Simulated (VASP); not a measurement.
# FeO (Fm-3m) in VASP: single point with PBE

Aim: the single point of FeO with PBE.

Program: VASP 6.6.1. These are calculated values, not measurements. Logs are shortened: lines on timing, memory, paths and dates and some standing lists are left out, and cuts for length are marked.

## 1. The cell of the first run

It takes space group Fm-3m (No. 225, cubic). The conventional cell has a = 4.035 Å, b = 4.035 Å, c = 4.035 Å, α = 90.00°, β = 90.00°, γ = 90.00°. Fe (site symmetry m-3m) has 6 O at 2.02 Å within 2.7 Å. Within 2.7 Å of O (site symmetry m-3m) lie 6 Fe at 2.02 Å.

## 2. Single point, PBE (8.21 Å³/atom)

INCAR reads:

```
SYSTEM = FeO
PREC = Accurate
ENCUT = 1340
EDIFF = 1E-6
ISMEAR = 0
SIGMA = 0.05
LREAL = .FALSE.
LASPH = .TRUE.
NELM = 120
ALGO = Normal
ISIF = 2
LWAVE = .FALSE.
LCHARG = .FALSE.
GGA = PE
NBANDS = 18
GGA_COMPAT = .FALSE.
```

KPOINTS reads:

```
regular mesh
0
G
  14 14 14
  0 0 0
```

POSCAR reads:

```
FeO
1.0
    0.0000000000      2.0175544629      2.0175544629
    2.0175544629      0.0000000000      2.0175544629
    2.0175544629      2.0175544629      0.0000000000
Fe O
1 1
Direct
    0.0000000000      0.0000000000      0.0000000000
    0.5000000000      0.5000000000      0.5000000000
```

Potentials or basis: VASP PAW PBE potentials, release 64 (Fe_sv, O_h).

Started as:

```
cat potpaw_PBE.64/Fe_sv/POTCAR potpaw_PBE.64/O_h/POTCAR > POTCAR
mpirun -np 1 vasp_std > vasp.out
```

OUTCAR:

```text
SYSTEM = FeO
   PREC = Accurate
   ENCUT = 1340
   EDIFF = 1E-6
   ISMEAR = 0
   LREAL = .FALSE.
   LASPH = .TRUE.
   NELM = 120
   ISIF = 2
   GGA = PE

 ion  position               nearest neighbor table
   1  0.000  0.000  0.000-   2 2.02   2 2.02   2 2.02   2 2.02   2 2.02   2 2.02
   2  0.500  0.500  0.500-   1 2.02   1 2.02   1 2.02   1 2.02   1 2.02   1 2.02

  LATTYP: Found a face centered cubic cell.
 ALAT       =     4.0351089258

  Lattice vectors:

 A1 = (   0.0000000000,   2.0175544629,   2.0175544629)
 A2 = (   2.0175544629,   0.0000000000,   2.0175544629)
 A3 = (   2.0175544629,   2.0175544629,   0.0000000000)

Analysis of symmetry for initial positions (statically):
=====================================================================
 Subroutine PRICEL returns:
 Original cell was already a primitive cell.

 Routine SETGRP: Setting up the symmetry group for a
 face centered cubic supercell.

 Subroutine GETGRP returns: Found 48 space group operations
 (whereof 48 operations were pure point group operations)
 out of a pool of 48 trial point group operations.

The static configuration has the point symmetry O_h .

Analysis of symmetry for dynamics (positions and initial velocities):
=====================================================================
 Subroutine PRICEL returns:
 Original cell was already a primitive cell.

 Routine SETGRP: Setting up the symmetry group for a
 face centered cubic supercell.

 Subroutine GETGRP returns: Found 48 space group operations
 (whereof 48 operations were pure point group operations)
 out of a pool of 48 trial point group operations.

The dynamic configuration has the point symmetry O_h .

 Subroutine INISYM returns: Found 48 space group operations
 (whereof 48 operations are pure point group operations),
 and found     1 'primitive' translations

----------------------------------------------------------------------------------------

                                     Primitive cell

  volume of cell :      16.4250

  direct lattice vectors                    reciprocal lattice vectors
     0.000000000  2.017554463  2.017554463    -0.247824785  0.247824785  0.247824785
     2.017554463  0.000000000  2.017554463     0.247824785 -0.247824785  0.247824785
     2.017554463  2.017554463  0.000000000     0.247824785  0.247824785 -0.247824785

  length of vectors
     2.853252884  2.853252884  2.853252884     0.429245118  0.429245118  0.429245118

  position of ions in fractional coordinates (direct lattice)
     0.000000000  0.000000000  0.000000000
     0.500000000  0.500000000  0.500000000

  ion indices of the primitive-cell ions
   primitive index   ion index
                 1           1
                 2           2

----------------------------------------------------------------------------------------

 KPOINTS: regular mesh

Automatic generation of k-mesh.
 Grid dimensions read from file:
 generate k-points for:   14   14   14

 Generating k-lattice:

  Cartesian coordinates                     Fractional coordinates (reciprocal lattice)
    -0.017701770  0.017701770  0.017701770     0.071428571  0.000000000  0.000000000
     0.017701770 -0.017701770  0.017701770     0.000000000  0.071428571  0.000000000
     0.017701770  0.017701770 -0.017701770     0.000000000  0.000000000  0.071428571

  Length of vectors
     0.030660366  0.030660366  0.030660366

  Shift w.r.t. Gamma in fractional coordinates (k-lattice)
     0.000000000  0.000000000  0.000000000

 Subroutine IBZKPT returns following result:
 ===========================================

 Found    104 irreducible k-points:

 Following reciprocal coordinates:
            Coordinates               Weight
  0.000000  0.000000  0.000000      1.000000
  0.071429  0.000000  0.000000      8.000000
  0.142857  0.000000  0.000000      8.000000
  0.214286  0.000000  0.000000      8.000000
  0.285714  0.000000  0.000000      8.000000
  0.357143  0.000000  0.000000      8.000000
[... 16 lines left out ...]
  0.214286  0.142857  0.000000     24.000000
  0.285714  0.142857  0.000000     24.000000
 [... further k-points ...]
   k-points           NKPTS =    104   k-points in BZ     NKDIM =    104   number of bands    NBANDS=     18
   number of dos      NEDOS =    301   number of ions     NIONS =      2
   total plane-waves  NPLWV =  46656
   dimension x,y,z NGX =    36 NGY =   36 NGZ =   36
   dimension x,y,z NGXF=    72 NGYF=   72 NGZF=   72
   ions per type =               1   1
   NGX,Y,Z   is equivalent  to a cutoff of  20.98, 20.98, 20.98 a.u.
   NGXF,Y,Z  is equivalent  to a cutoff of  41.95, 41.95, 41.95 a.u.
 SYSTEM =  FeO
   PREC   = accura    normal or accurate (medium, high low for compatibility)
   ISTART =      0    job   : 0-new  1-cont  2-samecut
   ICHARG =      2    charge: 1-file 2-atom 10-const
   ISPIN  =      1    spin polarized calculation?
   LNONCOLLINEAR =      F non collinear calculations
   LSORBIT =      F    spin-orbit coupling
   LASPH  =      T    aspherical Exc in radial PAW
   ENCUT  = 1340.0 eV  98.49 Ry    9.92 a.u.   8.52  8.52  8.52*2*pi/ulx,y,z
   NELM   =    120;   NELMIN=  2; NELMDL= -5     # of ELM steps
   EDIFF  = 0.1E-05   stopping-criterion for ELM
   LREAL  =      F    real-space projection
   EDIFFG = 0.1E-04   stopping-criterion for IOM
   NSW    =      0    number of steps for IOM
   IBRION =     -1    ionic relax: 0-MD 1-quasi-New 2-CG
   NFREE  =      0    steps in history (QN), initial steepest desc. (CG)
   ISIF   =      2    stress and relaxation
   ISYM   =      2    0-nonsym 1-usesym 2-fastsym
   POTIM  = 0.5000    time-step for ionic-motion
   TEBEG  =    0.0;   TEEND  =   0.0 temperature during run
   PSTRESS=    0.0 pullay stress
   NELECT =      22.0000    total number of electrons
   NUPDOWN=      -1.0000    fix difference up-down
   EMIN   =  10.00;   EMAX   =-10.00  energy-range for DOS
   EFERMI =   0.00;   METHOD = LEGACY
   ISMEAR =     0;   SIGMA  =   0.05  broadening in eV -4-tet -1-fermi 0-gaus
   EFERMI_NEDOS =   21; number of points for ismear=-14 and -15
   IALGO  =     38    algorithm
   IMIX   =      4    mixing-type and parameters
     AMIX     =   0.40;   BMIX     =  1.00
     AMIX_MAG =   1.60;   BMIX_MAG =  1.00
  volume/ion in A,a.u.               =       8.21        55.42
  Fermi-wavevector in a.u.,A,eV,Ry     =   1.804598  3.410196 44.308376  3.256574
  Thomas-Fermi vector in A             =   2.864469
   LORBIT       =      0    0 simple, 1 ext, 2 COOP (PROOUT), +10 PAW based schemes
   GGA     = PE    functional components
   LHFCALC =     F    Hartree Fock is set to
   AEXX    =    0.0000 exact exchange contribution
   IVDW    =     0    specifies the selected vdW correction
   LEPSILON=     F    determine dielectric tensor
   LRPA    =     F    only Hartree local field effects (RPA)
 non-spin polarized calculation
 Gauss-broadening in eV      SIGMA  =   0.05
  energy-cutoff  :     1340.00
  volume of cell :       16.43
 maximum number of plane-waves:      1851
 NGX is ok and might be reduce to    36
   NGX = 17   NGY = 17   NGZ = 17

 number of electron      22.0000000 magnetization

 Free energy of the ion-electron system (eV)
  ---------------------------------------------------
  ext. energy  EPLUGINS =         0.00000000
  ---------------------------------------------------
  free energy    TOTEN  =       -13.87495966 eV

  energy without entropy =      -13.86559474  energy(sigma->0) =      -13.87027720

 E-fermi :  12.7733     XC(G=0): -13.7774

 val. band max:       12.7700965139   @ k =  -0.4286   0.3571   0.1429
 cond. band min:      12.7733444659   @ k =   0.3571   0.3571   0.0000
 fundamental gap:      0.0032479520
 Fermi energy:        12.7733054380

 k-point     1 :       0.0000    0.0000    0.0000
  band No.  band energies     occupation
      1     -74.2211      2.00000
      2     -40.2899      2.00000
      3     -40.2899      2.00000
      4     -40.2899      2.00000
      5      -9.5470      2.00000
      6       8.2526      2.00000
[... 10 lines left out ...]
     17      32.6763      0.00000
     18      32.6763      0.00000

 k-point     2 :       0.0714    0.0000    0.0000
  band No.  band energies     occupation
      1     -74.2202      2.00000
      2     -40.2970      2.00000
      3     -40.2907      2.00000
      4     -40.2907      2.00000
      5      -9.4777      2.00000
      6       7.8298      2.00000
[... 10 lines left out ...]
     17      32.5613      0.00000
     18      32.9731      0.00000

 k-point     3 :       0.1429    0.0000    0.0000
  band No.  band energies     occupation
      1     -74.2179      2.00000
      2     -40.3170      2.00000
      3     -40.2930      2.00000
      4     -40.2930      2.00000
      5      -9.2783      2.00000
      6       6.8561      2.00000
[... 10 lines left out ...]
     17      32.0653      0.00000
     18      33.6018      0.00000

 k-point     4 :       0.2143    0.0000    0.0000
  band No.  band energies     occupation
      1     -74.2146      2.00000
      2     -40.3457      2.00000
      3     -40.2963      2.00000
      4     -40.2963      2.00000
      5      -8.9751      2.00000
      6       5.7116      2.00000
[... 375 lines left out ...]
      4     -40.2994      2.00000
      5      -9.2049      2.00000
      6       6.2623      2.00000
[... 10 lines left out ...]
     17      31.3520      0.00000
     18      32.4528      0.00000

 k-point    23 :       0.2143    0.1429    0.0000
  band No.  band energies     occupation
      1     -74.2144      2.00000
      2     -40.3335      2.00000
      3     -40.3040      2.00000
      4     -40.3025      2.00000
      5      -8.9985      2.00000
      6       5.6060      2.00000
[... 10 lines left out ...]
     17      30.8564      0.00000
     18      31.9829      0.00000

 k-point    24 :       0.2857    0.1429    0.0000
  band No.  band energies     occupation
      1     -74.2111      2.00000
      2     -40.3594      2.00000
      3     -40.3084      2.00000
      4     -40.3061      2.00000
      5      -8.7139      2.00000
      6       4.9203      2.00000
[... 10 lines left out ...]
     17      30.2030      0.00000
     18      32.7179      0.00000

 [... further k-points ...]

------------------------ aborting loop because EDIFF is reached ----------------------------------------

  FORCE on cell =-STRESS in cart. coord.  units (eV):
  Direction    XX          YY          ZZ          XY          YZ          ZX
  --------------------------------------------------------------------------------------
  -------------------------------------------------------------------------------------
  Total        1.0227257      1.0227257      1.0227257     -0.0000000      0.0000000      0.0000000
  in kB       99.7617257     99.7617257     99.7617257     -0.0000000      0.0000000      0.0000000
  external PRESSURE =      99.7617257 kB  Pullay stress =       0.0000000 kB

 VOLUME and BASIS-vectors are now :
 -----------------------------------------------------------------------------
  energy-cutoff  :     1340.00
  volume of cell :       16.43
      direct lattice vectors                 reciprocal lattice vectors
     0.000000000  2.017554463  2.017554463    -0.247824785  0.247824785  0.247824785
     2.017554463  0.000000000  2.017554463     0.247824785 -0.247824785  0.247824785
     2.017554463  2.017554463  0.000000000     0.247824785  0.247824785 -0.247824785

 POSITION                                       TOTAL-FORCE (eV/Angst)
 -----------------------------------------------------------------------------------
      0.00000      0.00000      0.00000        -0.000000      0.000000     -0.000000
      2.01755      2.01755      2.01755         0.000000     -0.000000      0.000000
 -----------------------------------------------------------------------------------
    total drift:                                0.000000      0.000000      0.000000

  FREE ENERGIE OF THE ION-ELECTRON SYSTEM (eV)
  ---------------------------------------------------
  free  energy   TOTEN  =       -13.8749596570 eV

  energy  without entropy=      -13.8655947430  energy(sigma->0) =      -13.87027720
```

It took 2.3 min on 1 thread of Intel Xeon 6975P-C (Granite Rapids), shared host; peak memory 0.28 GiB.

What came out:

```yaml
Free_energy: -13.8750 eV
Pressure: 10.0 GPa
Band_gap_on_the_k_mesh: zero (bands 11 and 12 overlap by 1.18 eV)
```

Levels at points of the mesh, in eV from the Fermi level:
```
           k point  band 8  band 9  band 10  band 11  band 12  band 13  band 14  band 15
(0.00, 0.00, 0.00)   -4.52   -1.82    -1.82    -1.82    -1.14    -1.14     2.14    16.62
(0.50, 0.00, 0.00)   -7.03   -0.41    -0.41    -0.07     2.31     2.31     5.39    11.30
(0.50, 0.50, 0.00)   -5.81   -3.48    -0.47     0.04     0.04     0.39     8.16    10.61
```

Caveat: the cell stands under pressure; the run has no spin polarisation; semilocal functionals often make such compounds metallic where correlation or magnetic order opens a gap, which also shifts bond lengths. With open d or f shells a metallic result of PBE can be an artefact of self-interaction; +U or a hybrid may open a gap.
